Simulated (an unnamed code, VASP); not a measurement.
## Al2O3 in VASP and in the unnamed code

```
Al O
1.0
    -4.75914    0.00000    0.00000
    -2.37957   -4.12154    0.00000
    -6.66280   -1.37385    8.66327
Al O
8 12
Direct
  0.75515 0.07404 0.35432
  0.80515 0.57404 0.85432
  0.13224 0.17596 0.04858
  0.18224 0.67596 0.54858
  0.15724 0.42596 0.29858
  0.20724 0.92596 0.79858
  0.78015 0.32404 0.60432
  0.73015 0.82404 0.10432
  0.68731 0.62500 0.70145
  0.63731 0.12500 0.20145
  0.30008 0.31861 0.70145
  0.25008 0.81861 0.20145
  0.99370 0.93139 0.70145
  0.94369 0.43139 0.20145
  0.32508 0.87500 0.95145
  0.27508 0.37500 0.45145
  0.71231 0.18139 0.95145
  0.66231 0.68139 0.45145
  0.01869 0.56861 0.95145
  0.96870 0.06861 0.45145
```

Alike in both runs: task single point; functional r2SCAN; k mesh 6 × 6 × 3; occupations gaussian, width 0.05 eV; no spin polarisation.

```csv
,VASP,unnamed code
version,VASP 6.6.1,unnamed code
potentials or method,"VASP PAW PBE potentials, release 64 (Al, O), cutoff 660 eV","scalar-relativistic, plane waves, PAW"
valence electrons in the cell,96,96
```

```csv
,VASP,unnamed code,unnamed code less VASP
gap on the k mesh at the Fermi level (eV),6.69,6.67,-0.016
least direct gap on the mesh (eV),6.69,6.67,-0.016
pressure (GPa),2.6,3.4,+0.81
"traceless stress, the component that is largest in VASP (GPa)",-7.04,-6.97,+0.068
rms of the force components (eV/Å),0.764,0.750,-0.0139
```

VASP's potentials were made for PBE, not for r2SCAN. Atom by atom the forces differ by 0.019 eV/Å (rms over components).

How long it took:

|  | VASP | unnamed code |
| --- | --- | --- |
| wall time | not given | 25 s |
| run on | 1 core | 2 threads |
| processor | Intel Xeon 8259CL | Intel Xeon 6975P-C (Granite Rapids) |
| launch command | `mpirun -np 1 vasp_std > vasp.out` | `dft run input.yaml --threads 2 --pin off --max-ram 5120MiB --backend cpu --events-out ev --progress --plain --runs-dir out` |

Each run was timed once on a shared host, so it is rough. A time includes anything else that the run computed. The unnamed code was a development build.
